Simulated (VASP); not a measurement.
# RbCl (Fm-3m) in VASP: a series of runs

The runs below take RbCl through electric field gradients, density of states, with PBEsol.

Everything below comes from runs of VASP 6.6.1. Logs are shortened: lines on timing, memory, paths and dates and some standing lists are left out, and cuts for length are marked.

### Step 1. The cell of the first run

The structure is cubic, space group Fm-3m (No. 225). Conventional cell: a = 6.617 Å, b = 6.617 Å, c = 6.617 Å, α = 90.00°, β = 90.00°, γ = 90.00°. Rb (site symmetry m-3m) has 6 Cl at 3.31 Å within 4.4 Å. Within 4.4 Å of Cl (site symmetry m-3m) lie 6 Rb at 3.31 Å.

### Step 2. Electric field gradients, PBEsol

File INCAR:

```
SYSTEM = RbCl
PREC = Accurate ; ENCUT = 400
EDIFF = 1E-8 ; ISMEAR = -1
SIGMA = 0.02 ; LREAL = .FALSE.
LASPH = .TRUE. ; NELM = 120
ALGO = Normal ; ISIF = 2
LWAVE = .FALSE. ; LCHARG = .FALSE.
GGA = PS ; LEFG = .TRUE.
NBANDS = 15 ; GGA_COMPAT = .FALSE.
```

File KPOINTS:

```
regular mesh
0
G
  8 8 8
  0 0 0
```

File POSCAR:

```
RbCl
1.0
    0.0000000000      3.3087073290      3.3087073290
    3.3087073290      0.0000000000      3.3087073290
    3.3087073290      3.3087073290      0.0000000000
Rb Cl
1 1
Direct
    0.0000000000      0.0000000000      0.0000000000
    0.5000000000      0.5000000000      0.5000000000
```

Potentials or basis: VASP PAW PBE potentials, release 64 (Rb_sv, Cl).

Launch:

```bash
cat potpaw_PBE.64/Rb_sv/POTCAR potpaw_PBE.64/Cl/POTCAR > POTCAR
mpirun -np 1 vasp_std > vasp.out
```

OUTCAR:

```text
SYSTEM = RbCl
   PREC = Accurate
   ENCUT = 400
   EDIFF = 1E-8
   ISMEAR = -1
   LREAL = .FALSE.
   LASPH = .TRUE.
   NELM = 120
   ISIF = 2
   GGA = PS

 ion  position               nearest neighbor table
   1  0.000  0.000  0.000-   2 3.31   2 3.31   2 3.31   2 3.31   2 3.31   2 3.31
   2  0.500  0.500  0.500-   1 3.31   1 3.31   1 3.31   1 3.31   1 3.31   1 3.31

  LATTYP: Found a face centered cubic cell.
 ALAT       =     6.6174146580

  Lattice vectors:

 A1 = (   0.0000000000,   3.3087073290,   3.3087073290)
 A2 = (   3.3087073290,   0.0000000000,   3.3087073290)
 A3 = (   3.3087073290,   3.3087073290,   0.0000000000)

Analysis of symmetry for initial positions (statically):
=====================================================================
 Subroutine PRICEL returns:
 Original cell was already a primitive cell.

 Routine SETGRP: Setting up the symmetry group for a
 face centered cubic supercell.

 Subroutine GETGRP returns: Found 48 space group operations
 (whereof 48 operations were pure point group operations)
 out of a pool of 48 trial point group operations.

The static configuration has the point symmetry O_h .

Analysis of symmetry for dynamics (positions and initial velocities):
=====================================================================
 Subroutine PRICEL returns:
 Original cell was already a primitive cell.

 Routine SETGRP: Setting up the symmetry group for a
 face centered cubic supercell.

 Subroutine GETGRP returns: Found 48 space group operations
 (whereof 48 operations were pure point group operations)
 out of a pool of 48 trial point group operations.

The dynamic configuration has the point symmetry O_h .

 Subroutine INISYM returns: Found 48 space group operations
 (whereof 48 operations are pure point group operations),
 and found     1 'primitive' translations

----------------------------------------------------------------------------------------

                                     Primitive cell

  volume of cell :      72.4444

  direct lattice vectors                    reciprocal lattice vectors
     0.000000000  3.308707329  3.308707329    -0.151116418  0.151116418  0.151116418
     3.308707329  0.000000000  3.308707329     0.151116418 -0.151116418  0.151116418
     3.308707329  3.308707329  0.000000000     0.151116418  0.151116418 -0.151116418

  length of vectors
     4.679218779  4.679218779  4.679218779     0.261741314  0.261741314  0.261741314

  position of ions in fractional coordinates (direct lattice)
     0.000000000  0.000000000  0.000000000
     0.500000000  0.500000000  0.500000000

  ion indices of the primitive-cell ions
   primitive index   ion index
                 1           1
                 2           2

----------------------------------------------------------------------------------------

 KPOINTS: regular mesh

Automatic generation of k-mesh.
 Grid dimensions read from file:
 generate k-points for:    8    8    8

 Generating k-lattice:

  Cartesian coordinates                     Fractional coordinates (reciprocal lattice)
    -0.018889552  0.018889552  0.018889552     0.125000000  0.000000000  0.000000000
     0.018889552 -0.018889552  0.018889552     0.000000000  0.125000000  0.000000000
     0.018889552  0.018889552 -0.018889552     0.000000000  0.000000000  0.125000000

  Length of vectors
     0.032717664  0.032717664  0.032717664

  Shift w.r.t. Gamma in fractional coordinates (k-lattice)
     0.000000000  0.000000000  0.000000000

 Subroutine IBZKPT returns following result:
 ===========================================

 Found     29 irreducible k-points:

 Following reciprocal coordinates:
            Coordinates               Weight
  0.000000  0.000000  0.000000      1.000000
  0.125000  0.000000  0.000000      8.000000
  0.250000  0.000000  0.000000      8.000000
  0.375000  0.000000  0.000000      8.000000
  0.500000  0.000000  0.000000      4.000000
  0.125000  0.125000  0.000000      6.000000
[... 16 lines left out ...]
  0.500000  0.250000  0.125000     48.000000
 -0.375000  0.250000  0.125000     24.000000
 [... further k-points ...]
   k-points           NKPTS =     29   k-points in BZ     NKDIM =     29   number of bands    NBANDS=     15
   number of dos      NEDOS =    301   number of ions     NIONS =      2
   total plane-waves  NPLWV =  32768
   dimension x,y,z NGX =    32 NGY =   32 NGZ =   32
   dimension x,y,z NGXF=    64 NGYF=   64 NGZF=   64
   ions per type =               1   1
   NGX,Y,Z   is equivalent  to a cutoff of  11.37, 11.37, 11.37 a.u.
   NGXF,Y,Z  is equivalent  to a cutoff of  22.74, 22.74, 22.74 a.u.
 SYSTEM =  RbCl
   PREC   = accura    normal or accurate (medium, high low for compatibility)
   ISTART =      0    job   : 0-new  1-cont  2-samecut
   ICHARG =      2    charge: 1-file 2-atom 10-const
   ISPIN  =      1    spin polarized calculation?
   LNONCOLLINEAR =      F non collinear calculations
   LSORBIT =      F    spin-orbit coupling
   LASPH  =      T    aspherical Exc in radial PAW
   ENCUT  =  400.0 eV  29.40 Ry    5.42 a.u.   7.63  7.63  7.63*2*pi/ulx,y,z
   NELM   =    120;   NELMIN=  2; NELMDL= -5     # of ELM steps
   EDIFF  = 0.1E-07   stopping-criterion for ELM
   LREAL  =      F    real-space projection
   EDIFFG = 0.1E-06   stopping-criterion for IOM
   NSW    =      0    number of steps for IOM
   IBRION =     -1    ionic relax: 0-MD 1-quasi-New 2-CG
   NFREE  =      0    steps in history (QN), initial steepest desc. (CG)
   ISIF   =      2    stress and relaxation
   ISYM   =      2    0-nonsym 1-usesym 2-fastsym
   POTIM  = 0.5000    time-step for ionic-motion
   TEBEG  =    0.0;   TEEND  =   0.0 temperature during run
   PSTRESS=    0.0 pullay stress
   NELECT =      16.0000    total number of electrons
   NUPDOWN=      -1.0000    fix difference up-down
   EMIN   =  10.00;   EMAX   =-10.00  energy-range for DOS
   EFERMI =   0.00;   METHOD = LEGACY
   ISMEAR =    -1;   SIGMA  =   0.02  broadening in eV -4-tet -1-fermi 0-gaus
   EFERMI_NEDOS =   21; number of points for ismear=-14 and -15
   IALGO  =     38    algorithm
   IMIX   =      4    mixing-type and parameters
     AMIX     =   0.40;   BMIX     =  1.00
     AMIX_MAG =   1.60;   BMIX_MAG =  1.00
  volume/ion in A,a.u.               =      36.22       244.44
  Fermi-wavevector in a.u.,A,eV,Ry     =   0.989570  1.870016 13.323486  0.979249
  Thomas-Fermi vector in A             =   2.121178
   LORBIT       =      0    0 simple, 1 ext, 2 COOP (PROOUT), +10 PAW based schemes
   GGA     = PS    functional components
   LHFCALC =     F    Hartree Fock is set to
   AEXX    =    0.0000 exact exchange contribution
   IVDW    =     0    specifies the selected vdW correction
   LEPSILON=     F    determine dielectric tensor
   LRPA    =     F    only Hartree local field effects (RPA)
 non-spin polarized calculation
  energy-cutoff  :      400.00
  volume of cell :       72.44
 maximum number of plane-waves:      1363
 NGX is ok and might be reduce to    32
   NGX = 15   NGY = 15   NGZ = 15

 number of electron      16.0000002 magnetization

 Free energy of the ion-electron system (eV)
  ---------------------------------------------------
  ext. energy  EPLUGINS =         0.00000000
  ---------------------------------------------------
  free energy    TOTEN  =        -6.89226334 eV

  energy without entropy =       -6.89226334  energy(sigma->0) =       -6.89226334

 E-fermi :  -1.6110     XC(G=0):  -7.4549

 val. band max:       -2.0098453665   @ k =   0.0000   0.0000   0.0000
 cond. band min:       2.7864771606   @ k =   0.0000   0.0000   0.0000
 fundamental gap:      4.7963225271
 Fermi energy:        -1.6110117470

 k-point     1 :       0.0000    0.0000    0.0000
  band No.  band energies     occupation
      1     -25.9261      2.00000
      2     -13.9647      2.00000
      3      -9.9858      2.00000
      4      -9.9858      2.00000
      5      -9.9858      2.00000
      6      -2.0098      2.00000
      7      -2.0098      2.00000
      8      -2.0098      2.00000
      9       2.7865      0.00000
     10       5.8879      0.00000
     11       5.8879      0.00000
     12       5.8879      0.00000
     13       6.8552      0.00000
     14       6.8552      0.00000
     15       9.8576      0.00000

 k-point     2 :       0.1250    0.0000    0.0000
  band No.  band energies     occupation
      1     -25.9239      2.00000
      2     -13.9734      2.00000
      3      -9.9876      2.00000
      4      -9.9876      2.00000
      5      -9.9824      2.00000
      6      -2.1661      2.00000
      7      -2.0619      2.00000
      8      -2.0619      2.00000
      9       3.1479      0.00000
     10       5.7611      0.00000
     11       6.0814      0.00000
     12       6.0814      0.00000
     13       7.0837      0.00000
     14       7.0837      0.00000
     15      10.4878      0.00000

 k-point     3 :       0.2500    0.0000    0.0000
  band No.  band energies     occupation
      1     -25.9186      2.00000
      2     -13.9941      2.00000
      3      -9.9920      2.00000
      4      -9.9920      2.00000
      5      -9.9742      2.00000
      6      -2.4922      2.00000
      7      -2.1829      2.00000
      8      -2.1829      2.00000
      9       4.0421      0.00000
     10       5.6364      0.00000
     11       6.6391      0.00000
     12       6.6391      0.00000
     13       7.7098      0.00000
     14       7.7098      0.00000
     15      11.4923      0.00000
[... 343 lines left out ...]
 k-point    23 :       0.5000    0.2500    0.1250
  band No.  band energies     occupation
      1     -25.9107      2.00000
      2     -13.9859      2.00000
      3     -10.0796      2.00000
      4     -10.0411      2.00000
      5      -9.9837      2.00000
      6      -2.6481      2.00000
      7      -2.3115      2.00000
      8      -2.2084      2.00000
      9       5.2438      0.00000
     10       5.3656      0.00000
     11       7.5500      0.00000
     12       7.8368      0.00000
     13       8.3565      0.00000
     14       8.8135      0.00000
     15       9.6376      0.00000

 k-point    24 :      -0.3750    0.2500    0.1250
  band No.  band energies     occupation
      1     -25.9090      2.00000
      2     -13.9862      2.00000
      3     -10.0804      2.00000
      4     -10.0686      2.00000
      5      -9.9794      2.00000
      6      -2.6604      2.00000
      7      -2.3031      2.00000
      8      -2.2994      2.00000
      9       5.5505      0.00000
     10       5.6930      0.00000
     11       7.5622      0.00000
     12       7.7340      0.00000
     13       8.5593      0.00000
     14       9.5608      0.00000
     15       9.6607      0.00000

 [... further k-points ...]
[... 5 lines left out ...]
  --------------------------------------------------------------------------------------
  -------------------------------------------------------------------------------------
  Total       -0.2229582     -0.2229582     -0.2229582      0.0000000      0.0000000      0.0000000
  in kB       -4.9309321     -4.9309321     -4.9309321      0.0000000      0.0000000      0.0000000
  external PRESSURE =      -4.9309321 kB  Pullay stress =       0.0000000 kB

 VOLUME and BASIS-vectors are now :
 -----------------------------------------------------------------------------
  energy-cutoff  :      400.00
  volume of cell :       72.44
      direct lattice vectors                 reciprocal lattice vectors
     0.000000000  3.308707329  3.308707329    -0.151116418  0.151116418  0.151116418
     3.308707329  0.000000000  3.308707329     0.151116418 -0.151116418  0.151116418
     3.308707329  3.308707329  0.000000000     0.151116418  0.151116418 -0.151116418

 POSITION                                       TOTAL-FORCE (eV/Angst)
 -----------------------------------------------------------------------------------
      0.00000      0.00000      0.00000         0.000000      0.000000      0.000000
      3.30871      3.30871      3.30871        -0.000000     -0.000000     -0.000000
 -----------------------------------------------------------------------------------
    total drift:                                0.000000     -0.000000     -0.000000

  FREE ENERGIE OF THE ION-ELECTRON SYSTEM (eV)
  ---------------------------------------------------
  free  energy   TOTEN  =        -6.8922633362 eV

  energy  without entropy=       -6.8922633361  energy(sigma->0) =       -6.89226334

 Electric field gradients (V/A^2)
---------------------------------------------------------------------
 ion       V_xx      V_yy      V_zz      V_xy      V_xz      V_yz
---------------------------------------------------------------------
   1      -0.000     0.000     0.000     0.000     0.000     0.000
   2      -0.000    -0.000     0.000    -0.001    -0.001    -0.001
---------------------------------------------------------------------

 Electric field gradients after diagonalization (V/A^2)
 (convention: |V_zz| > |V_xx| > |V_yy|)
----------------------------------------------------------------------
 ion       V_xx      V_yy      V_zz     asymmetry (V_yy - V_xx)/ V_zz
----------------------------------------------------------------------
   1      -0.000    -0.000     0.000       0.000
   2       0.001     0.001    -0.001       0.000
----------------------------------------------------------------------

           NMR quadrupolar parameters

 Cq : quadrupolar parameter    Cq=e*Q*V_zz/h
 eta: asymmetry parameters     (V_yy - V_xx)/ V_zz
 Q  : nuclear electric quadrupole moment in mb (millibarn)
----------------------------------------------------------------------
 ion       Cq(MHz)       eta       Q (mb)
----------------------------------------------------------------------
   1       0.000       0.000       1.000
   2      -0.000       0.000       1.000
----------------------------------------------------------------------
```

Wall time 48 s (1 thread of Intel Xeon 8259CL, shared host); peak memory 0.18 GiB.

Results:

- Free energy: -6.8923 eV
- Pressure: -0.5 GPa
- Band gap on the k mesh: 4.80 eV, direct

Caveat: without QUAD_EFG the Cq values of the log hold for a quadrupole moment of 1 mb, not for the nuclei; the PAW data sets were made with another functional, which shifts forces and pressure a little.

(Part 1 of 3 ends here.)
